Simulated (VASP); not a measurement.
Write the native input for VASP 6.6.1 that does the following.

```yaml
Task: relaxation of cell and atoms
Functional: PBE
Potentials_or_basis: VASP PAW PBE potentials, release 64 (Si, N)
Cutoff: 600 eV
k_mesh: 12 × 12 × 12
Occupations: gaussian, width 0.1 eV
Spin: no spin polarisation
Dipole_correction: no
Further_INCAR_settings: ALGO = Normal; EDIFF = 1e-06; IBRION = 2; EDIFFG = -0.01; NSW = 80; ISIF = 3
```

The structure of Si3N2 lies in POSCAR:

```
Si3N2
1.0
    1.3827225915      0.7983152604      7.8060179472
   -1.3827225915      0.7983152604      7.8060179472
    0.0000000000     -1.5966305209      7.8060179472
Si N
3 2
Direct
    0.7831205098      0.7831205098      0.7831205098
    0.2168794902      0.2168794902      0.2168794902
    0.0000000000      0.0000000000      0.0000000000
    0.6229305427      0.6229305427      0.6229305427
    0.3770694573      0.3770694573      0.3770694573
```

These files were run (other wordings do the same):

INCAR

```
SYSTEM = Si3N2
PREC     = Accurate       ! precision mode
ENCUT    = 600            ! plane-wave cutoff, eV
EDIFF    = 1E-6           ! SCF threshold, eV
ISMEAR   = 0              ! smearing method
SIGMA    = 0.1            ! smearing width, eV
LREAL    = .False.        ! projectors in reciprocal space
LASPH    = .True.         ! aspherical terms in the spheres
NELM     = 80             ! most SCF steps
ALGO     = Normal         ! electronic algorithm
ISIF     = 3              ! what is computed and relaxed
LWAVE    = .False.        ! write WAVECAR
LCHARG   = .False.        ! write CHGCAR
GGA      = PE             ! functional
IBRION   = 2              ! ionic algorithm
NSW      = 80             ! ionic steps
EDIFFG   = -0.01          ! ionic threshold
```

KPOINTS

```
Automatic mesh
0
Gamma
  12 12 12
  0 0 0
```

Potentials or basis: VASP PAW PBE potentials, release 64 (Si, N).

Run with:

```bash
$ cat potpaw_PBE.64/Si/POTCAR potpaw_PBE.64/N/POTCAR > POTCAR
$ mpirun -np 1 vasp_std > vasp.out
```

It gave:

The pressure after relaxing is 0.1 GPa and the band gap on the k mesh is zero (bands 11 and 12 overlap by 4.45 eV).

Run time: 21 min on 1 thread of Intel(R) Xeon(R) Platinum 8259CL CPU @ 2.50GHz (Skylake/Cascade Lake), on a shared host, peak memory 0.64 GiB.
